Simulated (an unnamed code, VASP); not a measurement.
**One calculation of Ba, two programs**

```xyz
3
Lattice="6.9887 0.0000 0.0000 -3.4944 6.0524 0.0000 0.0000 0.0000 4.1597" Properties=species:S:1:pos:R:3 pbc="T T T"
Ba    0.0000    0.0000    4.1597
Ba    0.0000    4.0349    2.0799
Ba    3.4944    2.0175    2.0799
```

Alike in both runs: functional PBEsol; k mesh 5 × 5 × 7; occupations fermi-dirac, width 0.1 eV; no spin polarisation.

The unnamed code relaxed the structure, and its values are those at the end. VASP's run is a single point on that final structure, the one shown.

```csv
,VASP,unnamed code
version,VASP 6.6.1,unnamed code
potentials or method,"VASP PAW PBE potentials, release 64 (Ba_sv)","plane waves (420 eV) with PAW, scalar-relativistic"
plane-wave cutoff (eV),520,420
valence electrons in the cell,30,30
```

|  | VASP | unnamed code | unnamed code less VASP |
| --- | --- | --- | --- |
| pressure (GPa) | 0.1 | 0.0 | -0.08 |

VASP's potentials were made for PBE, not for PBEsol, and the unnamed code warns of the same on its side. The functional is the same, so the differences come from potentials, cutoffs and numerics.

Neither program's run includes spin-orbit coupling.
